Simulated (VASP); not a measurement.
# Ga3AsP2 (P3m1) in VASP: single point with PBE

Aim: the single point of Ga3AsP2 with PBE.

All numbers are computed with VASP 6.6.1; they aren't measurements. Logs are shortened: lines on timing, memory, paths and dates and some standing lists are left out, and cuts for length are marked.

### 1 The cell of the first run

It takes space group P3m1 (No. 156, trigonal). The conventional cell has a = 3.906 Å, b = 3.906 Å, c = 9.562 Å, α = 90.00°, β = 90.00°, γ = 120.00°. Within 3.1 Å of P (site symmetry 3m) lie 4 Ga at 2.36 to 2.38 Å. Within 3.1 Å of P (site symmetry 3m) lie 4 Ga at 2.36 to 2.38 Å. As (site symmetry 3m) has 4 Ga at 2.41 to 2.45 Å within 3.2 Å. Ga (site symmetry 3m) has 4 P at 2.36 to 2.38 Å within 3.1 Å. Within 3.1 Å of Ga (site symmetry 3m) lie 3 P at 2.38 Å and 1 As at 2.45 Å. Within 3.1 Å of Ga (site symmetry 3m) lie 1 P at 2.36 Å and 3 As at 2.41 Å.

### 2 Single point, PBE

INCAR

```
  ALGO = Normal
  EDIFF = 1E-6
  ENCUT = 500
  GGA = PE
  GGA_COMPAT = F
  ISIF = 2
  ISMEAR = 0
  ISYM = -1
  LASPH = T
  LCHARG = F
  LREAL = F
  LWAVE = F
  NBANDS = 36
  NELM = 120
  PREC = Accurate
  SIGMA = 0.01
```

KPOINTS

```
explicit points
36
Reciprocal
  0.08333333   0.08333333   0.25000000 2
  0.08333333   0.08333333   0.75000000 2
  0.08333333   0.25000000   0.25000000 2
  0.08333333   0.25000000   0.75000000 2
  0.08333333   0.41666667   0.25000000 2
  0.08333333   0.41666667   0.75000000 2
  0.08333333   0.58333333   0.25000000 2
  0.08333333   0.58333333   0.75000000 2
  0.08333333   0.75000000   0.25000000 2
  0.08333333   0.75000000   0.75000000 2
  0.08333333   0.91666667   0.25000000 2
  0.08333333   0.91666667   0.75000000 2
  0.25000000   0.08333333   0.25000000 2
  0.25000000   0.08333333   0.75000000 2
  0.25000000   0.25000000   0.25000000 2
  0.25000000   0.25000000   0.75000000 2
  0.25000000   0.41666667   0.25000000 2
  0.25000000   0.41666667   0.75000000 2
  0.25000000   0.58333333   0.25000000 2
  0.25000000   0.58333333   0.75000000 2
  0.25000000   0.75000000   0.25000000 2
  0.25000000   0.75000000   0.75000000 2
  0.25000000   0.91666667   0.25000000 2
  0.25000000   0.91666667   0.75000000 2
  0.41666667   0.08333333   0.25000000 2
  0.41666667   0.08333333   0.75000000 2
  0.41666667   0.25000000   0.25000000 2
  0.41666667   0.25000000   0.75000000 2
  0.41666667   0.41666667   0.25000000 2
  0.41666667   0.41666667   0.75000000 2
  0.41666667   0.58333333   0.25000000 2
  0.41666667   0.58333333   0.75000000 2
  0.41666667   0.75000000   0.25000000 2
  0.41666667   0.75000000   0.75000000 2
  0.41666667   0.91666667   0.25000000 2
  0.41666667   0.91666667   0.75000000 2
```

POSCAR

```
Ga3AsP2
1.0
    3.9059637249      0.0000000000      0.0000000000
   -1.9529818624      3.3826638120      0.0000000000
    0.0000000000      0.0000000000      9.5621795807
P As Ga
2 1 3
Direct
    0.0000000000      0.0000000000      0.0030602822
    0.3333333333      0.6666666667      0.3305233904
    0.6666666667      0.3333333333      0.6663422598
    0.3333333333      0.6666666667      0.0832499795
    0.6666666667      0.3333333333      0.4103402508
    0.0000000000      0.0000000000      0.7564838373
```

Potentials or basis: VASP PAW PBE potentials, release 64 (P, As, Ga_d).

Started as:

```
$ cat potpaw_PBE.64/P/POTCAR potpaw_PBE.64/As/POTCAR potpaw_PBE.64/Ga_d/POTCAR > POTCAR
$ mpirun -np 1 vasp_std > vasp.out
```

OUTCAR:

```text
EDIFF = 1E-6
   ENCUT = 500
   GGA = PE
   ISIF = 2
   ISMEAR = 0
   ISYM = -1
   LASPH = T
   LREAL = F
   NELM = 120
   PREC = Accurate

 ion  position               nearest neighbor table
   1  0.000  0.000  0.003-   6 2.36   4 2.38   4 2.38   4 2.38
   2  0.333  0.667  0.331-   4 2.36   5 2.38   5 2.38   5 2.38
   3  0.667  0.333  0.666-   6 2.41   6 2.41   6 2.41   5 2.45
   4  0.333  0.667  0.083-   2 2.36   1 2.38   1 2.38   1 2.38
   5  0.667  0.333  0.410-   2 2.38   2 2.38   2 2.38   3 2.45
   6  0.000  0.000  0.756-   1 2.36   3 2.41   3 2.41   3 2.41

IMPORTANT INFORMATION: All symmetrisations will be switched off!
NOSYMM: (Re-)initialisation of all symmetry stuff for point group C_1.

----------------------------------------------------------------------------------------

                                     Primitive cell

  volume of cell :     126.3409

  direct lattice vectors                    reciprocal lattice vectors
     3.905963725  0.000000000  0.000000000     0.256018763  0.147812502  0.000000000
    -1.952981862  3.382663812  0.000000000     0.000000000  0.295625003  0.000000000
     0.000000000  0.000000000  9.562179581     0.000000000  0.000000000  0.104578668

  length of vectors
     3.905963725  3.905963725  9.562179581     0.295625003  0.295625003  0.104578668

  position of ions in fractional coordinates (direct lattice)
     0.000000000  0.000000000  0.003060282
     0.333333333  0.666666667  0.330523390
     0.666666667  0.333333333  0.666342260
     0.333333333  0.666666667  0.083249980
     0.666666667  0.333333333  0.410340251
     0.000000000  0.000000000  0.756483837

  ion indices of the primitive-cell ions
   primitive index   ion index
                 1           1
                 2           2
                 3           3
                 4           4
                 5           5
                 6           6

----------------------------------------------------------------------------------------

 KPOINTS: explicit points

Read explicit list of k-points.

 Found     36 k-points:

 Following reciprocal coordinates:
            Coordinates               Weight
  0.083333  0.083333  0.250000      0.027778
  0.083333  0.083333  0.750000      0.027778
  0.083333  0.250000  0.250000      0.027778
  0.083333  0.250000  0.750000      0.027778
[... 38 lines left out ...]
   NELM   =    120;   NELMIN=  2; NELMDL= -5     # of ELM steps
   EDIFF  = 0.1E-05   stopping-criterion for ELM
   LREAL  =      F    real-space projection
   EDIFFG = 0.1E-04   stopping-criterion for IOM
   NSW    =      0    number of steps for IOM
   IBRION =     -1    ionic relax: 0-MD 1-quasi-New 2-CG
   NFREE  =      0    steps in history (QN), initial steepest desc. (CG)
   ISIF   =      2    stress and relaxation
   ISYM   =     -1    0-nonsym 1-usesym 2-fastsym
   POTIM  = 0.5000    time-step for ionic-motion
   TEBEG  =    0.0;   TEEND  =   0.0 temperature during run
   PSTRESS=    0.0 pullay stress
   NELECT =      54.0000    total number of electrons
   NUPDOWN=      -1.0000    fix difference up-down
   EMIN   =  10.00;   EMAX   =-10.00  energy-range for DOS
   EFERMI =   0.00;   METHOD = LEGACY
   ISMEAR =     0;   SIGMA  =   0.01  broadening in eV -4-tet -1-fermi 0-gaus
   EFERMI_NEDOS =   21; number of points for ismear=-14 and -15
   IALGO  =     38    algorithm
   IMIX   =      4    mixing-type and parameters
     AMIX     =   0.40;   BMIX     =  1.00
     AMIX_MAG =   1.60;   BMIX_MAG =  1.00
  volume/ion in A,a.u.               =      21.06       142.10
  Fermi-wavevector in a.u.,A,eV,Ry     =   1.233175  2.330363 20.690665  1.520721
  Thomas-Fermi vector in A             =   2.367916
   LORBIT       =      0    0 simple, 1 ext, 2 COOP (PROOUT), +10 PAW based schemes
   GGA     = PE    functional components
   LHFCALC =     F    Hartree Fock is set to
   AEXX    =    0.0000 exact exchange contribution
   IVDW    =     0    specifies the selected vdW correction
   LEPSILON=     F    determine dielectric tensor
   LRPA    =     F    only Hartree local field effects (RPA)
 non-spin polarized calculation
 Gauss-broadening in eV      SIGMA  =   0.01
  energy-cutoff  :      500.00
  volume of cell :      126.34
 maximum number of plane-waves:      3226
   NGX = 15   NGY = 15   NGZ = 35

 number of electron      53.9999987 magnetization

 Free energy of the ion-electron system (eV)
  ---------------------------------------------------
  ext. energy  EPLUGINS =         0.00000000
  ---------------------------------------------------
  free energy    TOTEN  =       -26.44657783 eV

  energy without entropy =      -26.44657783  energy(sigma->0) =      -26.44657783

 E-fermi :   4.4578     XC(G=0):  -9.7410

 val. band max:        4.3916019113   @ k =   0.0833   0.9167   0.2500
 cond. band min:       5.9202800017   @ k =   0.4167   0.5833   0.2500
 fundamental gap:      1.5286780903
 Fermi energy:         4.4578038060

 k-point     1 :       0.0833    0.0833    0.2500
  band No.  band energies     occupation
      1     -10.3797      2.00000
      2     -10.3361      2.00000
      3     -10.3155      2.00000
      4     -10.3026      2.00000
      5     -10.2813      2.00000
      6     -10.2744      2.00000
[... 925 lines left out ...]
     35       9.8937      0.00000
     36      10.2436      0.00000

 [... further k-points ...]

------------------------ aborting loop because EDIFF is reached ----------------------------------------

  FORCE on cell =-STRESS in cart. coord.  units (eV):
  Direction    XX          YY          ZZ          XY          YZ          ZX
  --------------------------------------------------------------------------------------
  -------------------------------------------------------------------------------------
  Total        1.9849845      2.0831812      2.2525333      0.0850571     -0.0132655      0.0229753
  in kB       25.1723495     26.4176200     28.5652390      1.0786418     -0.1682246      0.2913588
  external PRESSURE =      26.7184029 kB  Pullay stress =       0.0000000 kB

 VOLUME and BASIS-vectors are now :
 -----------------------------------------------------------------------------
  energy-cutoff  :      500.00
  volume of cell :      126.34
      direct lattice vectors                 reciprocal lattice vectors
     3.905963725  0.000000000  0.000000000     0.256018763  0.147812502  0.000000000
    -1.952981862  3.382663812  0.000000000     0.000000000  0.295625003  0.000000000
     0.000000000  0.000000000  9.562179581     0.000000000  0.000000000  0.104578668

 POSITION                                       TOTAL-FORCE (eV/Angst)
 -----------------------------------------------------------------------------------
      0.00000      0.00000      0.02926        -0.000660      0.000376      0.020049
     -0.00000      2.25511      3.16052        -0.000451      0.000258      0.006863
      1.95298      1.12755      6.37168        -0.001498      0.000863     -0.029128
     -0.00000      2.25511      0.79605         0.000725     -0.000427     -0.012744
      1.95298      1.12755      3.92375         0.000562     -0.000307     -0.058634
      0.00000      0.00000      7.23363         0.001321     -0.000763      0.073595
 -----------------------------------------------------------------------------------
    total drift:                                0.000037     -0.000011      0.000157

  FREE ENERGIE OF THE ION-ELECTRON SYSTEM (eV)
  ---------------------------------------------------
  free  energy   TOTEN  =       -26.4465778302 eV

  energy  without entropy=      -26.4465778302  energy(sigma->0) =      -26.44657783
```

OSZICAR:

```text
N       E                     dE             d eps       ncg     rms          rms(c)
DAV:   1     0.422567866152E+03    0.42257E+03   -0.24393E+04  2712   0.214E+03
DAV:   2     0.337253695637E+02   -0.38884E+03   -0.37391E+03  2736   0.524E+02
DAV:   3    -0.242458637923E+02   -0.57971E+02   -0.56816E+02  3048   0.151E+02
DAV:   4    -0.270615144927E+02   -0.28157E+01   -0.28016E+01  3212   0.336E+01
DAV:   5    -0.271362795162E+02   -0.74765E-01   -0.74635E-01  3448   0.534E+00    0.665E+00
DAV:   6    -0.265070475946E+02    0.62923E+00   -0.11224E+00  3652   0.135E+01    0.398E+00
DAV:   7    -0.264463450474E+02    0.60703E-01   -0.60935E-01  3036   0.404E+00    0.149E+00
DAV:   8    -0.264465427707E+02   -0.19772E-03   -0.11822E-01  3376   0.541E+00    0.202E-01
DAV:   9    -0.264460185120E+02    0.52426E-03   -0.16459E-02  3508   0.193E+00    0.116E-01
DAV:  10    -0.264462526029E+02   -0.23409E-03   -0.23519E-03  3116   0.462E-01    0.751E-02
DAV:  11    -0.264465621558E+02   -0.30955E-03   -0.69537E-04  3284   0.174E-01    0.288E-02
DAV:  12    -0.264465681365E+02   -0.59807E-05   -0.79035E-05  3348   0.865E-02    0.134E-02
DAV:  13    -0.264465773516E+02   -0.92151E-05   -0.23587E-05  2896   0.684E-02    0.582E-03
DAV:  14    -0.264465778302E+02   -0.47860E-06   -0.46308E-06  3272   0.352E-02
   1 F= -.26446578E+02 E0= -.26446578E+02  d E =-.144990E-22
```

stdout:

```text
POSCAR found type information on POSCAR P AsGa
 POSCAR found :  3 types and       6 ions
 scaLAPACK will be used
 LDA part: xc-table for (Slater+PW92), standard interpolation
 POSCAR, INCAR and KPOINTS ok, starting setup
 FFT: planning ... GRIDC
 FFT: planning ... GRID_SOFT
 FFT: planning ... GRID
 WAVECAR not read
 entering main loop
```

It took 2.7 min on 1 thread of Intel Xeon 8259CL, shared host; peak memory 0.3 GiB.

Results:

```yaml
Free_energy: -26.4466 eV
Pressure: 2.7 GPa
Largest_force: 0.074 eV/Å
Band_gap_on_the_k_mesh: 1.53 eV (least direct gap 1.93 eV)
```

Forces in eV/Å, atoms in the order of the input:
```
P   -0.001  0.000  0.020
P    0.000  0.000  0.007
As  -0.001  0.001 -0.029
Ga   0.001  0.000 -0.013
Ga   0.001  0.000 -0.059
Ga   0.001 -0.001  0.074
```

Stress tensor (GPa, compression positive):
```
 2.52  0.11  0.03
 0.11  2.64 -0.02
 0.03 -0.02  2.86
```

Caveat: a shifted mesh leaves out Γ, where band edges can lie. A k mesh can miss the band edges.
